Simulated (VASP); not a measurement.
# Al3N (R3m) in VASP: relaxation of cell and atoms with PBE

Aim: the relaxation of cell and atoms of Al3N with PBE.

Program: VASP 6.6.1. These are calculated values, not measurements. Logs are shortened: lines on timing, memory, paths and dates and some standing lists are left out, and cuts for length are marked.

### 1 The cell of the first run

The structure is trigonal, space group R3m (No. 160). The conventional cell has a = 5.537 Å, b = 5.537 Å, c = 7.491 Å, α = 90.00°, β = 90.00°, γ = 120.00°. Within 2.4 Å of Al (site symmetry m) lie 1 N at 1.69 Å and 2 Al at 2.33 Å. Within 2.3 Å of N (site symmetry 3m) lie 3 Al at 1.69 Å.

The cell was generated, and may not be a known phase.

### 2 Relaxation of cell and atoms, PBE

The input, INCAR:

```
ALGO = Normal
EDIFF = 1E-7
EDIFFG = -0.08
ENCUT = 600
GGA = PE
GGA_COMPAT = F
IBRION = 2
ISIF = 3
ISMEAR = 0
LASPH = T
LCHARG = F
LREAL = F
LWAVE = F
NELM = 120
NELMIN = 4
NSW = 36
PREC = Accurate
SIGMA = 0.2
```

The input, KPOINTS:

```
k-points
0
Gamma
  5 5 5
```

The input, POSCAR:

```
Al3N
1.0
    2.7686184200      1.5984625900      2.4969907200
   -2.7686184200      1.5984625900      2.4969907200
    0.0000000000     -3.1969251800      2.4969907200
Al N
3 1
Direct
    0.0079360000      0.4283097900      0.0079360000
    0.0079360000      0.0079360000      0.4283097900
    0.4283097900      0.0079360000      0.0079360000
    0.2854344800      0.2854344800      0.2854344800
```

Potentials or basis: VASP PAW PBE potentials, release 64 (Al, N).

The run is started by

```sh
$ cat potpaw_PBE.64/Al/POTCAR potpaw_PBE.64/N/POTCAR > POTCAR
$ mpirun -np 1 vasp_std > vasp.out
```

OUTCAR:

```text
EDIFF = 1E-7
   EDIFFG = -0.08
   ENCUT = 600
   GGA = PE
   IBRION = 2
   ISIF = 3
   ISMEAR = 0
   LASPH = T
   LREAL = F
   NELM = 120
   NELMIN = 4
   NSW = 36
   PREC = Accurate

 ion  position               nearest neighbor table
   1  0.008  0.428  0.008-   4 1.69   2 2.33   3 2.33   3 3.00   3 3.00   2 3.00   2 3.00   2 3.21
                             3 3.21
   2  0.008  0.008  0.428-   4 1.69   3 2.33   1 2.33   3 3.00   1 3.00   1 3.00   3 3.00   3 3.21
                             1 3.21
   3  0.428  0.008  0.008-   4 1.69   2 2.33   1 2.33   1 3.00   1 3.00   2 3.00   2 3.00   2 3.21
                             1 3.21
   4  0.285  0.285  0.285-   2 1.69   1 1.69   3 1.69

  LATTYP: Found a trigonal (rhomboedric) cell.
 ALAT       =     4.0565124507
 COS(alpha) =     0.0683547436

  Lattice vectors:

 A1 = (   2.7686184200,   1.5984625900,   2.4969907200)
 A2 = (  -2.7686184200,   1.5984625900,   2.4969907200)
 A3 = (   0.0000000000,  -3.1969251800,   2.4969907200)

Analysis of symmetry for initial positions (statically):
=====================================================================
 Subroutine PRICEL returns:
 Original cell was already a primitive cell.

 Routine SETGRP: Setting up the symmetry group for a
 trigonal (rhombohedral) supercell.

 Subroutine GETGRP returns: Found  6 space group operations
 (whereof  6 operations were pure point group operations)
 out of a pool of 12 trial point group operations.

The static configuration has the point symmetry C_3v.

Analysis of symmetry for dynamics (positions and initial velocities):
=====================================================================
 Subroutine PRICEL returns:
 Original cell was already a primitive cell.

 Routine SETGRP: Setting up the symmetry group for a
 trigonal (rhombohedral) supercell.

 Subroutine GETGRP returns: Found  6 space group operations
 (whereof  6 operations were pure point group operations)
 out of a pool of 12 trial point group operations.

The dynamic configuration has the point symmetry C_3v.

 Subroutine INISYM returns: Found  6 space group operations
 (whereof  6 operations are pure point group operations),
 and found     1 'primitive' translations

----------------------------------------------------------------------------------------

                                     Primitive cell

  volume of cell :      66.3031

  direct lattice vectors                    reciprocal lattice vectors
     2.768618420  1.598462590  2.496990720     0.180595490  0.104266855  0.133494022
    -2.768618420  1.598462590  2.496990720    -0.180595490  0.104266855  0.133494022
     0.000000000 -3.196925180  2.496990720     0.000000000 -0.208533709  0.133494022
[... 110 lines left out ...]
   IVDW    =     0    specifies the selected vdW correction
   LEPSILON=     F    determine dielectric tensor
   LRPA    =     F    only Hartree local field effects (RPA)
 conjugate gradient relaxation of ions
 non-spin polarized calculation
 Gauss-broadening in eV      SIGMA  =   0.20
  energy-cutoff  :      600.00
  volume of cell :       66.30
 maximum number of plane-waves:      2228
   NGX = 17   NGY = 17   NGZ = 17

--------------------------------------- Ionic step        1  -------------------------------------------

 number of electron      14.0000000 magnetization

 Free energy of the ion-electron system (eV)
  ---------------------------------------------------
  ext. energy  EPLUGINS =         0.00000000
  ---------------------------------------------------
  free energy    TOTEN  =       -16.01185398 eV

  energy without entropy =      -15.97874681  energy(sigma->0) =      -15.99530040

------------------------ aborting loop because EDIFF is reached ----------------------------------------

  FORCE on cell =-STRESS in cart. coord.  units (eV):
  Direction    XX          YY          ZZ          XY          YZ          ZX
  --------------------------------------------------------------------------------------
  -------------------------------------------------------------------------------------
  Total       13.9610429     13.9610429      0.7644995      0.0000000      0.0000000      0.0000000
  in kB      337.3608516    337.3608515     18.4737057      0.0000000      0.0000000      0.0000000
  external PRESSURE =     231.0651363 kB  Pullay stress =       0.0000000 kB
[... 25 lines left out ...]
--------------------------------------- Ionic step        2  -------------------------------------------

 number of electron      14.0000000 magnetization

 E-fermi :   3.0199     XC(G=0):  -8.5913

 val. band max:        2.9779101270   @ k =  -0.2000   0.2000   0.0000
 cond. band min:       3.0573342558   @ k =  -0.4000   0.4000   0.0000
 fundamental gap:      0.0794241287
 Fermi energy:         3.0199190517

 k-point     1 :       0.0000    0.0000    0.0000
  band No.  band energies     occupation
      1      -9.4772      2.00000
      2      -3.6879      2.00000
      3       0.4512      2.00000
      4       0.4512      2.00000
      5       1.2754      2.00000
      6       2.3879      1.99999
      7       2.3879      1.99999
      8       4.2539      0.00000
      9       4.2539      0.00000
     10       4.9357      0.00000
     11       6.6431      0.00000
[... 319 lines left out ...]
  FREE ENERGIE OF THE ION-ELECTRON SYSTEM (eV)
  ---------------------------------------------------
  free  energy   TOTEN  =       -18.3629819643 eV

  energy  without entropy=      -18.3338518453  energy(sigma->0) =      -18.34841690

[... ionic steps 4 to 16 ...]

--------------------------------------- Ionic step       17  -------------------------------------------

 number of electron      14.0000001 magnetization

------------------------ aborting loop because EDIFF is reached ----------------------------------------
[... 71 lines left out ...]
--------------------------------------- Ionic step       19  -------------------------------------------

 number of electron      14.0000000 magnetization

 Free energy of the ion-electron system (eV)
  ---------------------------------------------------
  ext. energy  EPLUGINS =         0.00000000
  ---------------------------------------------------
  free energy    TOTEN  =       -19.35939517 eV

  energy without entropy =      -19.34167131  energy(sigma->0) =      -19.35053324

 E-fermi :   5.2092     XC(G=0):  -9.3770

 val. band max:        4.9437222368   @ k =  -0.4000   0.2000   0.0000
 cond. band min:       5.2188875032   @ k =   0.4000  -0.0000   0.0000
 fundamental gap:      0.2751652664
 Fermi energy:         5.2092255440

 k-point     1 :       0.0000    0.0000    0.0000
  band No.  band energies     occupation
      1      -9.7906      2.00000
      2      -1.8976      2.00000
      3       0.5858      2.00000
      4       0.5858      2.00000
      5       2.5600      2.00000
      6       4.1971      2.00000
      7       4.1971      2.00000
      8       7.4855      0.00000
      9       7.4855      0.00000
     10       7.8709      0.00000
     11       9.1561      0.00000
[... 281 lines left out ...]
  FREE ENERGIE OF THE ION-ELECTRON SYSTEM (eV)
  ---------------------------------------------------
  free  energy   TOTEN  =       -19.3593951711 eV

  energy  without entropy=      -19.3416713106  energy(sigma->0) =      -19.35053324

 reached required accuracy - stopping structural energy minimisation
```

It took 2.9 min on 1 thread of Intel Xeon 8481C, shared host; peak memory 0.18 GiB.

What came out:

| Item | Value |
| --- | --- |
| Free energy | -19.3594 eV |
| Relaxed volume | 17.36 Å³/atom |
| Relaxed cell | a = 4.111 Å, b = 4.111 Å, c = 4.111 Å, α = 89.69°, β = 89.69°, γ = 89.69° |
| Space group after relaxing (to 0.1 Å) | R3m (No. 160) |
| Energy gained by relaxing | 836.9 meV/atom |
| Ionic steps | 19 |
| Pressure after relaxing | -0.2 GPa |
| Largest force after relaxing | 0.048 eV/Å |
| Band gap on the k mesh | 0.06 eV (least direct gap 0.76 eV) |

Forces on the atoms (eV/Å):
```
Al   0.040 -0.023  0.011
Al   0.000  0.046  0.011
Al  -0.040 -0.023  0.011
N    0.000  0.000 -0.033
```

The path:
| step | energy change (eV) | largest force (eV/Å) | pressure (GPa) | volume (Å³) |
| --- | --- | --- | --- | --- |
| 1 | 0.0000 | 7.8232 | 23.11 | 66.30 |
| 2 | 0.0047 | 3.0332 | -16.30 | 91.35 |
| 3 | -2.3511 | 2.4738 | -9.09 | 75.84 |
| 4 | -2.3852 | 2.2648 | -7.89 | 75.00 |
| 5 | -2.3980 | 1.9809 | -6.32 | 74.05 |
| 6 | -3.0047 | 1.0778 | -3.01 | 68.65 |
| 7 | -3.1415 | 0.4880 | 0.55 | 65.16 |
| 8 | -3.1422 | 0.4201 | 1.11 | 64.71 |
| 9 | -3.2004 | 0.5195 | 0.06 | 65.25 |
| 10 | -3.2639 | 0.7830 | -1.85 | 66.64 |
| 11 | -3.2941 | 0.5722 | -0.47 | 66.27 |
| 12 | -3.3066 | 0.3638 | 1.11 | 65.88 |
| 13 | -3.3201 | 0.2631 | 1.01 | 66.36 |
| 14 | -3.3318 | 0.1560 | 0.91 | 67.39 |
| 15 | -3.3356 | 0.1684 | -0.12 | 68.20 |
| 16 | -3.3357 | 0.1881 | -0.32 | 68.37 |
| 17 | -3.3379 | 0.1692 | -0.29 | 68.47 |
| 18 | -3.3432 | 0.1173 | -0.23 | 68.80 |
| 19 | -3.3475 | 0.0477 | -0.17 | 69.45 |

Final structure:
```
CELL_PARAMETERS angstrom
2.89880 1.67362 2.38595
-2.89880 1.67362 2.38595
0.00000 -3.34725 2.38595
ATOMIC_POSITIONS crystal
Al 0.98706 0.51903 0.98706
Al 0.98706 0.98706 0.51903
Al 0.51903 0.98706 0.98706
N 0.23647 0.23647 0.23647
```

Caveat: the smearing spreads over this small gap; the relaxation stopped at a loose force limit of 0.08 eV/Å, so its end isn't a converged minimum. A k mesh can miss the band edges.

The gap in the log of VASP goes by the Fermi energy; the results here count the filled bands.